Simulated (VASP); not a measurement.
A run of VASP 6.6.1 is set up as follows.

File INCAR:

```
ALGO = Normal
EDIFF = 1E-6
ENCUT = 520
GGA = PS
ISIF = 2
ISMEAR = 0
LASPH = True
LCHARG = False
LREAL = False
LWAVE = False
NBANDS = 21
NELM = 100
PREC = Accurate
SIGMA = 0.02
```

Contents of KPOINTS:

```
k-points
0
Gamma
  12 12 12
```

File POSCAR:

```
AlGaAs2
1.0
    2.0042694191      1.1571654886      6.5443087515
   -2.0042694191      1.1571654886      6.5443087515
    0.0000000000     -2.3143309773      6.5443087515
Al Ga As
1 1 2
Direct
    0.9997717126      0.9997717126      0.9997717126
    0.5001340215      0.5001340215      0.5001340215
    0.1250009008      0.1250009008      0.1250009008
    0.6250943651      0.6250943651      0.6250943651
```

Potentials or basis: VASP PAW PBE potentials, release 64 (Al, Ga_d, As).

The run is started by

```console
$ cat potpaw_PBE.64/Al/POTCAR potpaw_PBE.64/Ga_d/POTCAR potpaw_PBE.64/As/POTCAR > POTCAR
$ mpirun -np 1 vasp_std > vasp.out
```

(1) What does it give for the band gap on the k mesh?

(2) Estimate the largest force.

(3) Predict the pressure.

## Answers

(1) 0.82 eV.

(2) 0.005 eV/Å.

(3) 0.2 GPa.

Caveat: the PAW data sets were made with another functional, which shifts forces and pressure a little.

The PBEsol single point behind this (4 atoms in its input) needed 20 min (wall time) on one MPI rank of Intel Xeon Platinum 8259CL (Skylake/Cascade Lake). The host was shared with other jobs.
